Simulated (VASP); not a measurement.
Write the native input for VASP 6.6.1 that does the following.

```
Task                   : single point
Functional             : PBE
Potentials or basis    : VASP PAW PBE potentials, release 64 (Co, O)
Cutoff                 : 520 eV
k mesh                 : 13 × 13 × 15
Occupations            : fermi-dirac, width 0.03 eV
Spin                   : collinear spin, ferromagnetic start
Starting moments       : [2.0, 0.0] μB
Dipole correction      : no
Further INCAR settings : ALGO = Normal; EDIFF = 1e-07; NBANDS = 18
```

The structure of CoO lies in POSCAR:

```
CoO
1.0
   -1.4718476518      1.5139926509      2.1072499549
    1.5139926509     -1.4718476518      2.1072499549
    1.5020076549      1.5020076549     -2.0770899518
Co O
1 1
Direct
    0.0000000000      0.0000000000      0.0000000000
    0.5000000000      0.5000000000      0.0000000000
```

This cell differs from its parent crystal: equal xy, yz and zx shear strains of +2 %.

One way to write it, as run:

INCAR

```
PREC = Accurate
ENCUT = 520
EDIFF = 1E-7
ISMEAR = -1
SIGMA = 0.03
LREAL = False
LASPH = True
NELM = 150
ALGO = Normal
ISIF = 2
LWAVE = False
LCHARG = False
ISPIN = 2
MAGMOM = 2 0
LORBIT = 11
LMAXMIX = 4
GGA = PE
NBANDS = 18
```

KPOINTS

```
regular mesh
0
Gamma
  13 13 15
```

Potentials or basis: VASP PAW PBE potentials, release 64 (Co, O).

Run with:

```sh
$ cat potpaw_PBE.64/Co/POTCAR potpaw_PBE.64/O/POTCAR > POTCAR
$ mpirun -np 1 vasp_std > vasp.out
```

It gave:

```yaml
Pressure: -0.5 GPa
Net_moment: 2.90 μB per cell
Site_moments: Co +2.56; O +0.30 μB
Valence_electrons_inside_the_program's_atomic_spheres: Co 7.81; O 4.98
```

Caveat: the cell differs from its parent crystal (equal xy, yz and zx shear strains of +2 %); a cell with one magnetic atom can't hold antiferromagnetic order, which such compounds often take.

Run time: 6.3 min on 1 thread of Intel(R) Xeon(R) Platinum 8488C (Sapphire Rapids), with other jobs on the host, peak memory 0.46 GiB.
